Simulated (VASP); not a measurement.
# RbYSe2 (P1) in VASP: single point with BLYP

Aim: the single point of RbYSe2 with BLYP.

Everything below comes from runs of VASP 6.6.1. Logs are shortened: lines on timing, memory, paths and dates and some standing lists are left out, and cuts for length are marked.

## (1) The cell of the first run

The typed cell holds 4 atoms: a = 4.262 Å, b = 4.291 Å, c = 8.251 Å, α = 76.61°, β = 106.06°, γ = 120.04°.

## (2) Single point, BLYP

POSCAR reads:

```
RbYSe2
1.0
    4.2615310000     -0.0103020000     -0.0400460000
   -2.1396870000      3.7189110000     -0.0632390000
   -2.2062890000      1.0688960000      7.8784530000
Se Y Rb
2 1 1
Direct
    0.2821840000      0.8085170000      0.7482050000
    0.8016270000      0.2590610000      0.2781120000
    0.5090770000      0.5241350000      0.4572840000
    0.9698660000      0.9840950000      0.0080490000
```

INCAR.step1 reads:

```
AGGAC = 1.0
AGGAX = 1.0
ALDAC = 0.0
ALDAX = 1.0
ALGO = Normal
EDIFF = 1E-6
ENCUT = 400
GGA = B5
GGA_COMPAT = False
ISIF = 2
ISMEAR = -1
LASPH = True
LCHARG = True
LMAXMIX = 4
LORBIT = 11
LREAL = False
LWAVE = False
NBANDS = 24
NEDOS = 2001
NELM = 120
PREC = Accurate
SIGMA = 0.1127
```

KPOINTS.step1 reads:

```
k-points
0
Gamma
  5 5 3
```

INCAR.step2 reads:

```
AGGAC = 1.0
AGGAX = 1.0
ALDAC = 0.0
ALDAX = 1.0
ALGO = Normal
EDIFF = 1E-6
ENCUT = 400
GGA = B5
GGA_COMPAT = False
ICHARG = 11
ISIF = 2
ISMEAR = -5
LASPH = True
LCHARG = False
LMAXMIX = 4
LORBIT = 11
LREAL = False
LWAVE = False
NEDOS = 2001
NELM = 120
PREC = Accurate
SIGMA = 0.1127
```

KPOINTS.step2 reads:

```
k-points
0
Gamma
  8 8 5
```

Potentials or basis: VASP PAW PBE potentials, release 64 (Se, Y_sv, Rb_sv).

Launch:

```
$ cat potpaw_PBE.64/Se/POTCAR potpaw_PBE.64/Y_sv/POTCAR potpaw_PBE.64/Rb_sv/POTCAR > POTCAR
$ cp INCAR.step1 INCAR
$ cp KPOINTS.step1 KPOINTS
$ mpirun -np 1 vasp_std > vasp.out
$ cp INCAR.step2 INCAR
$ cp KPOINTS.step2 KPOINTS
$ mpirun -np 1 vasp_std > vasp.out
```

OUTCAR:

```text
EDIFF = 1E-6
   ENCUT = 400
   GGA = B5
   ICHARG = 11
   ISIF = 2
   ISMEAR = -5
   LASPH = True
   LORBIT = 11
   LREAL = False
   NELM = 120
   PREC = Accurate

 ion  position               nearest neighbor table
   1  0.282  0.809  0.748-   4 2.97   4 3.20   3 3.32   3 3.33   3 3.47   4 3.50
   2  0.802  0.259  0.278-   3 2.73   3 2.87   3 2.93   4 3.13   4 3.26   4 3.40
   3  0.509  0.524  0.457-   2 2.73   2 2.87   2 2.93   1 3.32   1 3.33   1 3.47   4 4.27   4 4.28
                             4 4.40   4 4.87   4 4.96
   4  0.970  0.984  0.008-   1 2.97   2 3.13   1 3.20   2 3.26   2 3.40   1 3.50   3 4.27   3 4.28
                             3 4.40   3 4.87   3 4.96

  LATTYP: Found a triclinic cell.
 ALAT       =     4.2739525578
 B/A-ratio  =     0.9971405971
 C/A-ratio  =     1.9589417750
 COS(alpha) =     0.0161026493
 COS(beta)  =     0.3015214629
 COS(gamma) =     0.4945655584

  Lattice vectors:

 A1 = (   2.1218440000,   3.7086090000,  -0.1032850000)
 A2 = (   4.2615310000,  -0.0103020000,  -0.0400460000)
 A3 = (   0.0666020000,   2.6500150000,  -7.9416920000)

Analysis of symmetry for initial positions (statically):
=====================================================================
 Subroutine PRICEL returns:
 Original cell was already a primitive cell.

 Routine SETGRP: Setting up the symmetry group for a
 triclinic supercell.

 Subroutine GETGRP returns: Found  1 space group operations
 (whereof  1 operations were pure point group operations)
 out of a pool of  2 trial point group operations.

The static configuration has the point symmetry C_1 .

Analysis of symmetry for dynamics (positions and initial velocities):
=====================================================================
 Subroutine PRICEL returns:
 Original cell was already a primitive cell.

 Routine SETGRP: Setting up the symmetry group for a
 triclinic supercell.

 Subroutine GETGRP returns: Found  1 space group operations
 (whereof  1 operations were pure point group operations)
 out of a pool of  2 trial point group operations.

The dynamic configuration has the point symmetry C_1 .

 Subroutine INISYM returns: Found  1 space group operations
 (whereof  1 operations are pure point group operations),
 and found     1 'primitive' translations

----------------------------------------------------------------------------------------

                                     Primitive cell

  volume of cell :     124.7357

  direct lattice vectors                    reciprocal lattice vectors
     4.261531000 -0.010302000 -0.040046000     0.235432690  0.136263692  0.047443431
    -2.139687000  3.718911000 -0.063239000     0.000307521  0.268454970 -0.036336063
    -2.206289000  1.068896000  7.878453000     0.001199168  0.002847468  0.126877962

  length of vectors
     4.261731605  4.290985744  8.251076989     0.276129000  0.270903073  0.126915576

  position of ions in fractional coordinates (direct lattice)
     0.282184000  0.808517000  0.748205000
     0.801627000  0.259061000  0.278112000
     0.509077000  0.524135000  0.457284000
     0.969866000  0.984095000  0.008049000

  ion indices of the primitive-cell ions
   primitive index   ion index
                 1           1
                 2           2
                 3           3
                 4           4

----------------------------------------------------------------------------------------

 KPOINTS: k-points

Automatic generation of k-mesh.
 Grid dimensions read from file:
 generate k-points for:    8    8    5

 Generating k-lattice:

  Cartesian coordinates                     Fractional coordinates (reciprocal lattice)
     0.029429086  0.017032961  0.005930429     0.125000000 -0.000000000  0.000000000
     0.000038440  0.033556871 -0.004542008     0.000000000  0.125000000 -0.000000000
     0.000239834  0.000569494  0.025375592     0.000000000 -0.000000000  0.200000000

  Length of vectors
     0.034516125  0.033862884  0.025383115

  Shift w.r.t. Gamma in fractional coordinates (k-lattice)
     0.000000000  0.000000000  0.000000000

 TETIRR: Found    960 inequivalent tetrahedra from     1920

 Subroutine IBZKPT returns following result:
 ===========================================

 Found    162 irreducible k-points:

 Following reciprocal coordinates:
            Coordinates               Weight
  0.000000  0.000000  0.000000      1.000000
  0.125000  0.000000  0.000000      2.000000
  0.250000  0.000000  0.000000      2.000000
  0.375000 -0.000000 -0.000000      2.000000
  0.500000  0.000000  0.000000      1.000000
  0.000000  0.125000  0.000000      2.000000
[... 16 lines left out ...]
  0.125000  0.375000  0.000000      2.000000
  0.250000  0.375000 -0.000000      2.000000
 [... further k-points ...]
   k-points           NKPTS =    162   k-points in BZ     NKDIM =    162   number of bands    NBANDS=     20
   number of dos      NEDOS =   2001   number of ions     NIONS =      4
   total plane-waves  NPLWV =  42336
   dimension x,y,z NGX =    28 NGY =   28 NGZ =   54
   dimension x,y,z NGXF=    56 NGYF=   56 NGZF=  108
   ions per type =               2   1   1
   NGX,Y,Z   is equivalent  to a cutoff of  10.92, 10.85, 10.88 a.u.
   NGXF,Y,Z  is equivalent  to a cutoff of  21.85, 21.70, 21.76 a.u.
 SYSTEM =  unknown system
   PREC   = accura    normal or accurate (medium, high low for compatibility)
   ISTART =      0    job   : 0-new  1-cont  2-samecut
   ICHARG =     11    charge: 1-file 2-atom 10-const
   ISPIN  =      1    spin polarized calculation?
   LNONCOLLINEAR =      F non collinear calculations
   LSORBIT =      F    spin-orbit coupling
   LASPH  =      T    aspherical Exc in radial PAW
   ENCUT  =  400.0 eV  29.40 Ry    5.42 a.u.   6.95  7.00 13.46*2*pi/ulx,y,z
   NELM   =    120;   NELMIN=  2; NELMDL=  0     # of ELM steps
   EDIFF  = 0.1E-05   stopping-criterion for ELM
   LREAL  =      F    real-space projection
   EDIFFG = 0.1E-04   stopping-criterion for IOM
   NSW    =      0    number of steps for IOM
   IBRION =     -1    ionic relax: 0-MD 1-quasi-New 2-CG
   NFREE  =      0    steps in history (QN), initial steepest desc. (CG)
   ISIF   =      2    stress and relaxation
   ISYM   =      2    0-nonsym 1-usesym 2-fastsym
   POTIM  = 0.5000    time-step for ionic-motion
   TEBEG  =    0.0;   TEEND  =   0.0 temperature during run
   PSTRESS=    0.0 pullay stress
   NELECT =      32.0000    total number of electrons
   NUPDOWN=      -1.0000    fix difference up-down
   EMIN   =  10.00;   EMAX   =-10.00  energy-range for DOS
   EFERMI =   0.00;   METHOD = LEGACY
   ISMEAR =    -5;   SIGMA  =   0.11  broadening in eV -4-tet -1-fermi 0-gaus
   EFERMI_NEDOS =   21; number of points for ismear=-14 and -15
   IALGO  =     38    algorithm
   IMIX   =      4    mixing-type and parameters
     AMIX     =   0.40;   BMIX     =  1.00
     AMIX_MAG =   1.60;   BMIX_MAG =  1.00
  volume/ion in A,a.u.               =      31.18       210.44
  Fermi-wavevector in a.u.,A,eV,Ry     =   1.040226  1.965743 14.722471  1.082071
  Thomas-Fermi vector in A             =   2.174793
   LORBIT       =     11    0 simple, 1 ext, 2 COOP (PROOUT), +10 PAW based schemes
   GGA     = B5    functional components
   LHFCALC =     F    Hartree Fock is set to
   AEXX    =    0.0000 exact exchange contribution
   IVDW    =     0    specifies the selected vdW correction
   LEPSILON=     F    determine dielectric tensor
   LRPA    =     F    only Hartree local field effects (RPA)
 non-spin polarized calculation
 Fermi weights with tetrahedron method with Bloechl corrections
  energy-cutoff  :      400.00
  volume of cell :      124.74
 maximum number of plane-waves:      2284

 number of electron      32.0000004 magnetization

 Free energy of the ion-electron system (eV)
  ---------------------------------------------------
  ext. energy  EPLUGINS =         0.00000000
  ---------------------------------------------------
  free energy    TOTEN  =       -18.04635329 eV

  energy without entropy =      -18.04635329  energy(sigma->0) =      -18.04635329

 E-fermi :   2.5463     XC(G=0):  -8.1438

 val. band max:        2.5306093883   @ k =   0.0000   0.0000   0.0000
 cond. band min:       3.2617541459   @ k =   0.5000   0.0000   0.4000
 fundamental gap:      0.7311447576
 Fermi energy:         2.5462707986

 k-point     1 :       0.0000    0.0000    0.0000
  band No.  band energies     occupation
      1     -41.0642      2.00000
      2     -23.8682      2.00000
      3     -21.0653      2.00000
      4     -21.0495      2.00000
      5     -21.0278      2.00000
      6     -10.6843      2.00000
[... 12 lines left out ...]
     19       4.5229      0.00000
     20       4.5926      0.00000

 k-point     2 :       0.1250    0.0000    0.0000
  band No.  band energies     occupation
      1     -41.0636      2.00000
      2     -23.8635      2.00000
      3     -21.0660      2.00000
      4     -21.0520      2.00000
      5     -21.0390      2.00000
      6     -10.6472      2.00000
[... 12 lines left out ...]
     19       4.5457      0.00000
     20       5.0422      0.00000
[... 465 lines left out ...]
      3     -21.1254      2.00000
      4     -21.0661      2.00000
      5     -21.0404      2.00000
      6     -10.4507      2.00000
[... 12 lines left out ...]
     19       5.3212      0.00000
     20       6.0202      0.00000

 k-point    24 :       0.2500    0.3750   -0.0000
  band No.  band energies     occupation
      1     -41.0595      2.00000
      2     -23.8346      2.00000
      3     -21.1201      2.00000
      4     -21.0835      2.00000
      5     -21.0393      2.00000
      6     -10.4165      2.00000
[... 12 lines left out ...]
     19       4.8925      0.00000
     20       6.2118      0.00000

 [... further k-points ...]

------------------------ aborting loop because EDIFF is reached ----------------------------------------

  FORCE on cell =-STRESS in cart. coord.  units (eV):
  Direction    XX          YY          ZZ          XY          YZ          ZX
  --------------------------------------------------------------------------------------
  -------------------------------------------------------------------------------------
  Total        3.7153885      1.2544693     -0.3007740      0.3015966      1.5032565      1.0680076
  in kB       47.7225946     16.1131283     -3.8633150      3.8738805     19.3086937     13.7181063
  external PRESSURE =      19.9908026 kB  Pullay stress =       0.0000000 kB

 VOLUME and BASIS-vectors are now :
 -----------------------------------------------------------------------------
  energy-cutoff  :      400.00
  volume of cell :      124.74
      direct lattice vectors                 reciprocal lattice vectors
     4.261531000 -0.010302000 -0.040046000     0.235432690  0.136263692  0.047443431
    -2.139687000  3.718911000 -0.063239000     0.000307521  0.268454970 -0.036336063
    -2.206289000  1.068896000  7.878453000     0.001199168  0.002847468  0.126877962

 POSITION                                       TOTAL-FORCE (eV/Angst)
 -----------------------------------------------------------------------------------
     -2.17819      3.80365      5.83227        -0.399691     -0.406419     -3.028327
      2.24825      1.25244      2.14261        -0.722943     -0.279271      0.556694
      0.03906      2.43276      3.54916         0.473757      0.369965      2.969572
      2.00970      3.65837     -0.03766         0.648878      0.315725     -0.497939
 -----------------------------------------------------------------------------------
    total drift:                                0.000423      0.000310     -0.000937

  FREE ENERGIE OF THE ION-ELECTRON SYSTEM (eV)
  ---------------------------------------------------
  free  energy   TOTEN  =       -18.0463532860 eV

  energy  without entropy=      -18.0463532860  energy(sigma->0) =      -18.04635329

 total charge

# of ion       s       p       d       f       tot
--------------------------------------------------
    1        1.459   2.374   0.004   0.000   3.837
    2        1.451   2.515   0.011   0.000   3.977
    3        2.166   6.247   0.791   0.034   9.238
    4        1.952   5.389   0.056   0.000   7.398
--------------------------------------------------
tot          7.028  16.525   0.862   0.034  24.449
```

Run time: 7.5 min. Hardware: 1 thread of Intel Xeon 8481C, shared host; peak memory 0.45 GiB.

Results:

```yaml
Valence_electrons_inside_the_program's_atomic_spheres: Se 3.84, 3.98; Y 9.24; Rb 7.40
```

Levels at points of the mesh, in eV from the valence-band top:
| k point | band 14 | band 15 | band 16 | band 17 | band 18 | band 19 |
| --- | --- | --- | --- | --- | --- | --- |
| (0.00, 0.00, 0.00) | -1.09 | -0.05 | 0.00 | 1.64 | 1.76 | 1.99 |
| (0.50, 0.00, 0.00) | -1.86 | -1.46 | -0.54 | 0.88 | 2.71 | 2.81 |
| (0.00, 0.50, 0.00) | -1.89 | -1.54 | -0.55 | 1.10 | 2.79 | 2.82 |
| (0.50, 0.50, 0.00) | -1.77 | -1.24 | -0.53 | 0.89 | 2.77 | 2.82 |

Caveat: the PAW data sets were made with another functional, which shifts forces and pressure a little.
